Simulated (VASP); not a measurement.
# Bi (R-3m) in VASP: a series of runs

The runs below take Bi through single point, relaxation of volume and atoms at fixed shape, with r2SCAN.

All numbers are computed with VASP 6.6.1; they aren't measurements. Logs are shortened: lines on timing, memory, paths and dates and some standing lists are left out, and cuts for length are marked.

## (1) The cell of the first run

Symmetry: R-3m, No. 166, trigonal system. Conventional cell: a = 4.588 Å, b = 4.588 Å, c = 11.953 Å, α = 90.00°, β = 90.00°, γ = 120.00°. Bi (site symmetry 3m) has 6 Bi at 3.08 to 3.59 Å within 4.0 Å.

## (2) Single point, r2SCAN

Contents of POSCAR:

```
Bi
1.0
    2.2941132333      1.3245068945      3.9842195842
   -2.2941132333      1.3245068945      3.9842195842
    0.0000000000     -2.6490137839      3.9842195859
Bi
2
Direct
    0.2321149800      0.2321149800      0.2321149800
    0.7678850200      0.7678850200      0.7678850200
```

Contents of INCAR.step1:

```
ALGO     = Normal         # electronic algorithm
EDIFF    = 1E-4           # SCF threshold, eV
ENCUT    = 520            # plane-wave cutoff, eV
GGA      = PE             # functional
ISMEAR   = 1              # smearing method
LASPH    = True           # aspherical terms in the spheres
LCHARG   = False          # write CHGCAR
LREAL    = False          # projectors in reciprocal space
LWAVE    = True           # write WAVECAR
NBANDS   = 22             # bands
NELM     = 60             # most SCF steps
PREC     = Accurate       # precision mode
SIGMA    = 0.05           # smearing width, eV
```

Contents of INCAR.step2:

```
ALGO     = Normal         # electronic algorithm
EDIFF    = 1E-7           # SCF threshold, eV
ENCUT    = 520            # plane-wave cutoff, eV
ISIF     = 2              # what is computed and relaxed
ISMEAR   = 1              # smearing method
ISTART   = 1            
LASPH    = True           # aspherical terms in the spheres
LCHARG   = True           # write CHGCAR
LELF     = True           # ELF
LMIXTAU  = True         
LREAL    = False          # projectors in reciprocal space
LVHAR    = True         
LWAVE    = False          # write WAVECAR
METAGGA  = R2SCAN         # meta-GGA
NBANDS   = 22             # bands
NELM     = 60             # most SCF steps
PREC     = Accurate       # precision mode
SIGMA    = 0.05           # smearing width, eV
```

Contents of KPOINTS:

```
k-points
0
Gamma
  6 6 6
```

Potentials or basis: VASP PAW PBE potentials, release 64 (Bi_d).

Started as:

```sh
$ cat potpaw_PBE.64/Bi_d/POTCAR > POTCAR
$ cp INCAR.step1 INCAR
$ mpirun -np 1 vasp_std > vasp.out
$ cp INCAR.step2 INCAR
$ mpirun -np 1 vasp_std > vasp.out
```

OUTCAR:

```text
EDIFF = 1E-7
   ENCUT = 520
   ISIF = 2
   ISMEAR = 1
   ISTART = 1
   LASPH = True
   LREAL = False
   METAGGA = R2SCAN
   NELM = 60
   PREC = Accurate

 ion  position               nearest neighbor table
   1  0.232  0.232  0.232-   2 3.08   2 3.08   2 3.08   2 3.59   2 3.59   2 3.59
   2  0.768  0.768  0.768-   1 3.08   1 3.08   1 3.08   1 3.59   1 3.59   1 3.59

  LATTYP: Found a trigonal (rhomboedric) cell.
 ALAT       =     4.7844832256
 COS(alpha) =     0.5401781300

  Lattice vectors:

 A1 = (   2.2941132333,   1.3245068945,   3.9842195842)
 A2 = (  -2.2941132333,   1.3245068945,   3.9842195842)
 A3 = (   0.0000000000,  -2.6490137839,   3.9842195859)

Analysis of symmetry for initial positions (statically):
=====================================================================
 Subroutine PRICEL returns:
 Original cell was already a primitive cell.

 Routine SETGRP: Setting up the symmetry group for a
 trigonal (rhombohedral) supercell.

 Subroutine GETGRP returns: Found 12 space group operations
 (whereof 12 operations were pure point group operations)
 out of a pool of 12 trial point group operations.

The static configuration has the point symmetry D_3d.

Analysis of symmetry for dynamics (positions and initial velocities):
=====================================================================
 Subroutine PRICEL returns:
 Original cell was already a primitive cell.

 Routine SETGRP: Setting up the symmetry group for a
 trigonal (rhombohedral) supercell.

 Subroutine GETGRP returns: Found 12 space group operations
 (whereof 12 operations were pure point group operations)
 out of a pool of 12 trial point group operations.

The dynamic configuration has the point symmetry D_3d.

 Subroutine INISYM returns: Found 12 space group operations
 (whereof 12 operations are pure point group operations),
 and found     1 'primitive' translations

----------------------------------------------------------------------------------------

                                     Primitive cell

  volume of cell :      72.6380

  direct lattice vectors                    reciprocal lattice vectors
     2.294113233  1.324506895  3.984219584     0.217949137  0.125832993  0.083663394
    -2.294113233  1.324506895  3.984219584    -0.217949137  0.125832993  0.083663394
     0.000000000 -2.649013784  3.984219586     0.000000000 -0.251665986  0.083663394

  length of vectors
     4.784483226  4.784483226  4.784483226     0.265208092  0.265208092  0.265208092

  position of ions in fractional coordinates (direct lattice)
     0.232114980  0.232114980  0.232114980
     0.767885020  0.767885020  0.767885020

  ion indices of the primitive-cell ions
   primitive index   ion index
                 1           1
                 2           2

----------------------------------------------------------------------------------------

 KPOINTS: k-points

Automatic generation of k-mesh.
 Grid dimensions read from file:
 generate k-points for:    6    6    6

 Generating k-lattice:

  Cartesian coordinates                     Fractional coordinates (reciprocal lattice)
     0.036324856  0.020972166  0.013943899     0.166666667  0.000000000  0.000000000
    -0.036324856  0.020972166  0.013943899     0.000000000  0.166666667  0.000000000
     0.000000000 -0.041944331  0.013943899    -0.000000000 -0.000000000  0.166666667

  Length of vectors
     0.044201349  0.044201349  0.044201349

  Shift w.r.t. Gamma in fractional coordinates (k-lattice)
     0.000000000  0.000000000  0.000000000

 Subroutine IBZKPT returns following result:
 ===========================================

 Found     32 irreducible k-points:

 Following reciprocal coordinates:
            Coordinates               Weight
  0.000000  0.000000  0.000000      1.000000
  0.166667  0.000000 -0.000000      6.000000
  0.333333  0.000000 -0.000000      6.000000
  0.500000  0.000000 -0.000000      3.000000
  0.166667  0.166667 -0.000000      6.000000
  0.333333  0.166667  0.000000     12.000000
[... 16 lines left out ...]
  0.500000  0.500000  0.166667      6.000000
 -0.333333  0.500000  0.166667     12.000000
 [... further k-points ...]
   k-points           NKPTS =     32   k-points in BZ     NKDIM =     32   number of bands    NBANDS=     22
   number of dos      NEDOS =    301   number of ions     NIONS =      2
   total plane-waves  NPLWV =  46656
   dimension x,y,z NGX =    36 NGY =   36 NGZ =   36
   dimension x,y,z NGXF=    72 NGYF=   72 NGZF=   72
   ions per type =               2
   NGX,Y,Z   is equivalent  to a cutoff of  12.51, 12.51, 12.51 a.u.
   NGXF,Y,Z  is equivalent  to a cutoff of  25.02, 25.02, 25.02 a.u.
 SYSTEM =  unknown system
   PREC   = accura    normal or accurate (medium, high low for compatibility)
   ISTART =      1    job   : 0-new  1-cont  2-samecut
   ICHARG =      0    charge: 1-file 2-atom 10-const
   ISPIN  =      1    spin polarized calculation?
   LNONCOLLINEAR =      F non collinear calculations
   LSORBIT =      F    spin-orbit coupling
   LASPH  =      T    aspherical Exc in radial PAW
   ENCUT  =  520.0 eV  38.22 Ry    6.18 a.u.   8.90  8.90  8.90*2*pi/ulx,y,z
   NELM   =     60;   NELMIN=  2; NELMDL=  0     # of ELM steps
   EDIFF  = 0.1E-06   stopping-criterion for ELM
   LREAL  =      F    real-space projection
   EDIFFG = 0.1E-05   stopping-criterion for IOM
   NSW    =      0    number of steps for IOM
   IBRION =     -1    ionic relax: 0-MD 1-quasi-New 2-CG
   NFREE  =      0    steps in history (QN), initial steepest desc. (CG)
   ISIF   =      2    stress and relaxation
   ISYM   =      2    0-nonsym 1-usesym 2-fastsym
   POTIM  = 0.5000    time-step for ionic-motion
   TEBEG  =    0.0;   TEEND  =   0.0 temperature during run
   PSTRESS=    0.0 pullay stress
   NELECT =      30.0000    total number of electrons
   NUPDOWN=      -1.0000    fix difference up-down
   EMIN   =  10.00;   EMAX   =-10.00  energy-range for DOS
   EFERMI =   0.00;   METHOD = LEGACY
   ISMEAR =     1;   SIGMA  =   0.05  broadening in eV -4-tet -1-fermi 0-gaus
   EFERMI_NEDOS =   21; number of points for ismear=-14 and -15
   IALGO  =     38    algorithm
   IMIX   =      4    mixing-type and parameters
     AMIX     =   0.40;   BMIX     =  1.00
     AMIX_MAG =   1.60;   BMIX_MAG =  1.00
  volume/ion in A,a.u.               =      36.32       245.09
  Fermi-wavevector in a.u.,A,eV,Ry     =   1.219160  2.303878 20.223036  1.486351
  Thomas-Fermi vector in A             =   2.354422
   LORBIT       =      0    0 simple, 1 ext, 2 COOP (PROOUT), +10 PAW based schemes
   METAGGA = R2SCAN    functional components
   LHFCALC =     F    Hartree Fock is set to
   AEXX    =    0.0000 exact exchange contribution
   IVDW    =     0    specifies the selected vdW correction
   LEPSILON=     F    determine dielectric tensor
   LRPA    =     F    only Hartree local field effects (RPA)
 non-spin polarized calculation
 Methfessel and Paxton  Order N= 1 SIGMA  =   0.05
  energy-cutoff  :      520.00
  volume of cell :       72.64
 maximum number of plane-waves:      2006
   NGX = 17   NGY = 17   NGZ = 17

 number of electron      30.0000003 magnetization

 Free energy of the ion-electron system (eV)
  ---------------------------------------------------
  ext. energy  EPLUGINS =         0.00000000
  ---------------------------------------------------
  free energy    TOTEN  =      -117.01994967 eV

  energy without entropy =     -117.01963157  energy(sigma->0) =     -117.01984364

 E-fermi :   5.7490     XC(G=0): -10.0312

 val. band max:        5.7342445678   @ k =   0.3333   0.1667   0.1667
 cond. band min:       5.7516092534   @ k =   0.5000   0.0000  -0.0000
 fundamental gap:      0.0173646856
 Fermi energy:         5.7489810389

 k-point     1 :       0.0000    0.0000    0.0000
  band No.  band energies     occupation
      1     -17.7052      2.00000
      2     -17.7052      2.00000
      3     -17.5509      2.00000
      4     -17.5509      2.00000
      5     -17.5243      2.00000
      6     -17.3599      2.00000
[... 14 lines left out ...]
     21      12.1181      0.00000
     22      12.4564      0.00000

 k-point     2 :       0.1667    0.0000   -0.0000
  band No.  band energies     occupation
      1     -17.6873      2.00000
      2     -17.6802      2.00000
      3     -17.5425      2.00000
      4     -17.5348      2.00000
      5     -17.5109      2.00000
      6     -17.3745      2.00000
[... 14 lines left out ...]
     21      12.4159      0.00000
     22      14.2397      0.00000

 k-point     3 :       0.3333    0.0000   -0.0000
  band No.  band energies     occupation
      1     -17.6449      2.00000
      2     -17.6127      2.00000
      3     -17.5267      2.00000
      4     -17.4937      2.00000
      5     -17.4730      2.00000
      6     -17.4211      2.00000
[... 14 lines left out ...]
     21      13.7930      0.00000
     22      16.6080      0.00000

 k-point     4 :       0.5000    0.0000   -0.0000
  band No.  band energies     occupation
      1     -17.6181      2.00000
      2     -17.5423      2.00000
      3     -17.5180      2.00000
      4     -17.4940      2.00000
      5     -17.4531      2.00000
      6     -17.4349      2.00000
[... 14 lines left out ...]
     21      15.3850      0.00000
     22      15.6494      0.00000

 k-point     5 :       0.1667    0.1667   -0.0000
  band No.  band energies     occupation
      1     -17.7020      2.00000
      2     -17.6575      2.00000
      3     -17.5491      2.00000
      4     -17.5284      2.00000
      5     -17.5061      2.00000
      6     -17.3793      2.00000
[... 14 lines left out ...]
     21      13.1199      0.00000
     22      13.3206      0.00000

 k-point     6 :       0.3333    0.1667    0.0000
  band No.  band energies     occupation
      1     -17.6797      2.00000
      2     -17.6055      2.00000
      3     -17.5345      2.00000
      4     -17.5098      2.00000
      5     -17.4746      2.00000
      6     -17.4150      2.00000
[... 14 lines left out ...]
     21      14.2681      0.00000
     22      15.2147      0.00000

 k-point     7 :       0.5000    0.1667   -0.0000
  band No.  band energies     occupation
      1     -17.6423      2.00000
      2     -17.5514      2.00000
      3     -17.5080      2.00000
      4     -17.4910      2.00000
      5     -17.4633      2.00000
      6     -17.4319      2.00000
[... 324 lines left out ...]
      6     -17.4120      2.00000
[... 14 lines left out ...]
     21      14.6964      0.00000
     22      15.4732      0.00000

 k-point    21 :      -0.3333    0.3333    0.1667
  band No.  band energies     occupation
      1     -17.6490      2.00000
      2     -17.5691      2.00000
      3     -17.5167      2.00000
      4     -17.4897      2.00000
      5     -17.4505      2.00000
      6     -17.4320      2.00000
[... 14 lines left out ...]
     21      16.0943      0.00000
     22      16.3781      0.00000

 k-point    22 :      -0.1667    0.3333    0.1667
  band No.  band energies     occupation
      1     -17.6696      2.00000
      2     -17.5431      2.00000
      3     -17.5272      2.00000
      4     -17.4875      2.00000
      5     -17.4645      2.00000
      6     -17.4323      2.00000
[... 14 lines left out ...]
     21      14.7609      0.00000
     22      15.6193      0.00000

 k-point    23 :       0.5000    0.5000    0.1667
  band No.  band energies     occupation
      1     -17.6776      2.00000
      2     -17.5803      2.00000
      3     -17.5464      2.00000
      4     -17.4789      2.00000
      5     -17.4644      2.00000
      6     -17.4154      2.00000
[... 14 lines left out ...]
     21      15.7961      0.00000
     22      16.5879      0.00000

 k-point    24 :      -0.3333    0.5000    0.1667
  band No.  band energies     occupation
      1     -17.6676      2.00000
      2     -17.5694      2.00000
      3     -17.5315      2.00000
      4     -17.4823      2.00000
      5     -17.4466      2.00000
      6     -17.4309      2.00000
[... 14 lines left out ...]
     21      16.2641      0.00000
     22      16.7673      0.00000

 [... further k-points ...]

------------------------ aborting loop because EDIFF is reached ----------------------------------------

  FORCE on cell =-STRESS in cart. coord.  units (eV):
  Direction    XX          YY          ZZ          XY          YZ          ZX
  --------------------------------------------------------------------------------------
  -------------------------------------------------------------------------------------
  Total       -0.1807840     -0.1807840      0.2976824      0.0000000      0.0000000      0.0000000
  in kB       -3.9875580     -3.9875580      6.5659900      0.0000000      0.0000000      0.0000000
  external PRESSURE =      -0.4697086 kB  Pullay stress =       0.0000000 kB

 VOLUME and BASIS-vectors are now :
 -----------------------------------------------------------------------------
  energy-cutoff  :      520.00
  volume of cell :       72.64
      direct lattice vectors                 reciprocal lattice vectors
     2.294113233  1.324506895  3.984219584     0.217949137  0.125832993  0.083663394
    -2.294113233  1.324506895  3.984219584    -0.217949137  0.125832993  0.083663394
     0.000000000 -2.649013784  3.984219586     0.000000000 -0.251665986  0.083663394

 POSITION                                       TOTAL-FORCE (eV/Angst)
 -----------------------------------------------------------------------------------
      0.00000      0.00000      2.77439         0.000000      0.000000      0.009545
      0.00000      0.00000      9.17827         0.000000     -0.000000     -0.009545
 -----------------------------------------------------------------------------------
    total drift:                                0.000000     -0.000000      0.000000

  FREE ENERGIE OF THE ION-ELECTRON SYSTEM (eV)
  ---------------------------------------------------
  free  energy   TOTEN  =      -117.0199496685 eV

  energy  without entropy=     -117.0196315733  energy(sigma->0) =     -117.01984364
```

Run time: 2.8 min. Hardware: 1 thread of Oxide Virtual Turin-like, shared host; peak memory 0.19 GiB.

What came out:

```
Free energy   : -117.0199 eV
Pressure      : 0.0 GPa
Largest force : 0.010 eV/Å
```

Forces in eV/Å, atoms in the order of the input:
```
Bi   0.000  0.000  0.010
Bi   0.000  0.000 -0.010
```

Caveat: the PAW data sets were made with another functional, which shifts forces and pressure a little; spin-orbit coupling is left out, which moves the levels of the heavy elements.

[end of part 1 of 2]
